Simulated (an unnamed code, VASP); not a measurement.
Two plane-wave programs on Al3CoNi2

```
CELL_PARAMETERS angstrom
4.07696 0.00000 0.00000
-2.03848 3.53075 0.00000
0.00000 0.00000 4.99181
ATOMIC_POSITIONS crystal
Al 0.00000 0.00000 0.00000
Al 0.33333 0.66667 0.66530
Al 0.66667 0.33333 0.33470
Ni 0.33333 0.66667 0.17091
Ni 0.66667 0.33333 0.82909
Co 0.00000 0.00000 0.50000
```

Alike in both runs: functional PBE; k mesh 12 × 12 × 8; occupations gaussian, width 0.1 eV; collinear spin.

The unnamed code relaxed the structure, and its values are those at the end. VASP's run is a single point on that final structure, the one shown.

|  | VASP | unnamed code |
| --- | --- | --- |
| version | VASP 6.6.1 | unnamed code |
| potentials or method | VASP PAW PBE potentials, release 64 (Al, Ni, Co) | scalar-relativistic, plane waves, PAW |
| plane-wave cutoff (eV) | 520 | 420 |
| valence electrons in the cell | 38 | 62 |

```tsv
	VASP	unnamed code	unnamed code less VASP
gap on the k mesh at the Fermi level (eV)	none	none	-
pressure (GPa)	0.0	0.0	+0.04
net moment per atom (μB)	0.08	0.09	+0.009
size of the moment on the site where the two differ most (μB)	0.33	0.36	+0.036
```

Site moments also hang on the region over which each program counts them. A gap of «none» marks a metal or a gap that the smearing closes. VASP's potentials hold 38 valence electrons a cell and the unnamed code's 62, so a difference there can come from the potentials and not from the codes.

Cost of the runs:

|  | unnamed code | VASP |
| --- | --- | --- |
| wall time | 17 s | not given |
| run on | 4 threads | 1 core |
| processor | AMD EPYC 9R45 (Zen 5) | virtual AMD Turin |
| launch command | `dft run input.yaml --threads 4 --pin off --max-ram 8192MiB --backend cpu --events-out ev --progress --plain --runs-dir out` | `mpirun -np 1 vasp_std > vasp.out` |

Each run was timed once on a host shared with other jobs, which can slow it. The unnamed code's time covers its whole relaxation, of 2 steps. The unnamed code was a development build.
